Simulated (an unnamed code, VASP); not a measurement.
# SnSe2: VASP beside the unnamed code

```
CELL_PARAMETERS angstrom
3.79684 0.00000 0.00000
-1.89842 3.28816 0.00000
0.00000 0.00000 30.06503
ATOMIC_POSITIONS crystal
Sn 0.00000 0.00000 0.29935
Se 0.33333 0.66667 0.35211
Se 0.66667 0.33333 0.24659
```

Change from the starting cell: hydrostatic strain -1.0%.

Alike in both runs: task single point; functional HSE06; k mesh 6 × 6 × 1; no spin polarisation.

|  | VASP | unnamed code |
| --- | --- | --- |
| version | VASP 6.6.1 | unnamed code |
| potentials or method | VASP PAW PBE potentials, release 64 (Sn_d, Se) | plane waves, PAW |
| plane-wave cutoff (eV) | 400 | 420 |
| occupations | gaussian, width 0.01 eV | fixed |
| valence electrons in the cell | 26 | 46 |

The unnamed code gave:

```
gap on the k mesh at the Fermi level (eV) : 1.46
rms of the force components (eV/Å)        : 0.077
```

Q: Estimate VASP's values.

A: gap on the k mesh at the Fermi level (eV): 1.47; rms of the force components (eV/Å): 0.084.

Atom by atom the forces differ by 0.007 eV/Å (rms over components). VASP's potentials hold 26 valence electrons a cell and the unnamed code's 46, so a difference there can come from the potentials and not from the codes. The unnamed code's warnings: stress exchange threshold loose, stress scf threshold loose.

Run times:

- unnamed code: 52 s of wall time on 1 NVIDIA H100 GPU, with 2 threads of an AMD EPYC 7R13 (Zen 3).

Each time is that of a single run on a shared host, so it is rough. A run may also have computed things that aren't shown. The unnamed code was a development build.
